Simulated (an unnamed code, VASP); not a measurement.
**Al2Cu: VASP beside the unnamed code**

```xyz
6
Lattice="-2.9966 2.9966 2.4139 2.9966 -2.9966 2.4139 2.9966 2.9966 -2.4139" Properties=species:S:1:pos:R:3 pbc="T T T"
Al    3.9514    0.9548   -0.0207
Al    2.0417    0.9548    2.3932
Al   -0.9548    2.0417    2.4346
Al    0.9548    2.0417    0.0207
Cu    0.0600    0.0000    3.6209
Cu   -0.0600    0.0000    1.2070
```

Change from the starting cell: mode 4 (145.8 1/cm) frozen in, largest displacement -0.060 Å.

Alike in both runs: task single point; functional PBEsol; k mesh 12 × 12 × 12; occupations gaussian, width 0.15 eV; no spin polarisation.

```csv
,VASP,unnamed code
version,VASP 6.6.1,unnamed code
potentials or method,"VASP PAW PBE potentials, release 64 (Al, Cu)","scalar-relativistic, plane waves, PAW"
plane-wave cutoff (eV),520,420
valence electrons in the cell,34,50
```

The unnamed code gave:

* gap on the k mesh at the Fermi level (eV): none
* pressure (GPa): 0.1
* traceless stress, the component that is largest in VASP (GPa): -0.53
* rms of the force components (eV/Å): 0.102

Q: Which values does VASP return?

A: gap on the k mesh at the Fermi level (eV): none; pressure (GPa): 0.2; traceless stress, the component that is largest in VASP (GPa): -0.53; rms of the force components (eV/Å): 0.102.

VASP's potentials were made for PBE, not for PBEsol. Atom by atom the forces differ by 0.002 eV/Å (rms over components). A gap of «none» marks a metal or a gap that the smearing closes. VASP's potentials hold 34 valence electrons a cell and the unnamed code's 50, so a difference there can come from the potentials and not from the codes.

Time and hardware:

|  | VASP | unnamed code |
| --- | --- | --- |
| wall time | not given | 44 s |
| run on | 1 core | 2 threads |
| processor | AMD EPYC 9R45 (Zen 5) | Arm Neoverse V1 |
| launch command | `mpirun -np 1 vasp_std > vasp.out` | `dft run input.yaml --threads 2 --pin off --max-ram 5120MiB --backend cpu --events-out ev --progress --plain --runs-dir out` |

Each run was timed once on a host shared with other jobs, which can slow it. A run may also have computed things that aren't shown. The unnamed code was a development build. These times show the scale of the cost.
